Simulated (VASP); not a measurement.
A run of VASP 6.6.1:

INCAR

```
SYSTEM = Al2Cu
PREC     = Accurate       ! precision mode
ENCUT    = 520            ! plane-wave cutoff, eV
EDIFF    = 1E-7           ! SCF threshold, eV
ISMEAR   = 0              ! smearing method
SIGMA    = 0.15           ! smearing width, eV
LREAL    = .FALSE.        ! projectors in reciprocal space
LASPH    = .TRUE.         ! aspherical terms in the spheres
NELM     = 60             ! most SCF steps
ALGO     = Fast           ! electronic algorithm
ISIF     = 2              ! what is computed and relaxed
LWAVE    = .FALSE.        ! write WAVECAR
LCHARG   = .FALSE.        ! write CHGCAR
GGA      = PE             ! functional
NBANDS   = 26             ! bands
```

KPOINTS

```
regular mesh
0
G
  10 10 10
  0 0 0
```

File POSCAR:

```
Al2Cu
1.0
   -3.0867000000      3.0867000000      2.4657000000
    3.0867000000     -3.0867000000      2.4657000000
    3.0867000000      3.0867000000     -2.4657000000
Al Cu
4 2
Direct
    0.1587211657      0.6587211657      0.8174423314
    0.6587211657      0.8412788343      0.5000000000
    0.8412788343      0.3412788343      0.1825576686
    0.3412788343      0.1587211657      0.5000000000
    0.7500000000      0.7500000000      0.0000000000
    0.2500000000      0.2500000000      0.0000000000
```

Potentials or basis: VASP PAW PBE potentials, release 64 (Al, Cu).

Command:

```console
$ cat potpaw_PBE.64/Al/POTCAR potpaw_PBE.64/Cu/POTCAR > POTCAR
$ mpirun -np 1 vasp_std > vasp.out
```

Hardware: 1 thread of Intel(R) Xeon(R) 6975P-C (Granite Rapids) (shared host).

Question: Estimate the wall time of this run.

Answer: Wall time 9.3 min on 1 thread of Intel(R) Xeon(R) 6975P-C (Granite Rapids), with other jobs on the host, peak memory 0.38 GiB. Counts: scf iterations 20, k points 102.
